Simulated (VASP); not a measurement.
Wanted: the native input for a VASP 6.6.1 run.

```
Task                    : single point
Functional              : PBE
Potentials or basis     : VASP PAW PBE potentials, release 64 (Ca_sv, As, O)
Cutoff                  : 520 eV
k mesh                  : 7 × 7 × 7
Occupations             : fermi-dirac, width 0.1 eV
Spin                    : no spin polarisation
Dipole correction       : no
k mesh for the DOS      : 11 × 11 × 11
Occupations for the DOS : tetrahedron
Further INCAR settings  : ALGO = Normal; EDIFF = 1e-06
```

The system is Ca3AsO.

```
Ca As O
1.0
     4.80489    0.00000    0.00000
     0.00000    4.80489    0.00000
     0.00000    0.00000    4.80489
Ca As O
3 1 1
Direct
  0.50000 0.00000 0.00000
  0.00000 0.50000 0.00000
  0.00000 0.00000 0.50000
  0.50000 0.50000 0.50000
  0.00000 0.00000 0.00000
```

The input as run:

POSCAR

```
Ca3AsO
1.0
    4.8048880000      0.0000000000      0.0000000000
    0.0000000000      4.8048880000      0.0000000000
    0.0000000000      0.0000000000      4.8048880000
Ca As O
3 1 1
Direct
    0.5000000000      0.0000000000      0.0000000000
    0.0000000000      0.5000000000      0.0000000000
    0.0000000000      0.0000000000      0.5000000000
    0.5000000000      0.5000000000      0.5000000000
    0.0000000000      0.0000000000      0.0000000000
```

INCAR.step1

```
SYSTEM = Ca3AsO
PREC = Accurate ; ENCUT = 520
EDIFF = 1E-6 ; ISMEAR = -1
SIGMA = 0.1 ; LREAL = .False.
LASPH = .True. ; NELM = 120
ALGO = Normal ; ISIF = 2
LWAVE = .False. ; LCHARG = .True.
GGA = PE ; NBANDS = 28
GGA_COMPAT = .False. ; NEDOS = 2001
LORBIT = 11
```

KPOINTS.step1

```
Automatic mesh
0
Gamma
  7 7 7
  0 0 0
```

INCAR.step2

```
SYSTEM = Ca3AsO
PREC = Accurate ; ENCUT = 520
EDIFF = 1E-6 ; ISMEAR = -5
SIGMA = 0.1 ; LREAL = .False.
LASPH = .True. ; NELM = 120
ALGO = Normal ; ISIF = 2
LWAVE = .False. ; LCHARG = .False.
GGA = PE ; LORBIT = 11
NEDOS = 1001 ; ICHARG = 11
GGA_COMPAT = .False.
```

KPOINTS.step2

```
Automatic mesh
0
Gamma
  11 11 11
  0 0 0
```

Potentials or basis: VASP PAW PBE potentials, release 64 (Ca_sv, As, O).

Run with:

```sh
$ cat potpaw_PBE.64/Ca_sv/POTCAR potpaw_PBE.64/As/POTCAR potpaw_PBE.64/O/POTCAR > POTCAR
$ cp INCAR.step1 INCAR
$ cp KPOINTS.step1 KPOINTS
$ mpirun -np 1 vasp_std > vasp.out
$ cp INCAR.step2 INCAR
$ cp KPOINTS.step2 KPOINTS
$ mpirun -np 1 vasp_std > vasp.out
```

Results of the run:

The valence electrons inside the program's atomic spheres are Ca 8.19; As 2.69; O 4.99.

Caveat: the highest band is partly filled, so the run has too few bands.

It took 4.6 min on 1 thread of Intel Xeon 8481C (shared host), peak memory 0.29 GiB.
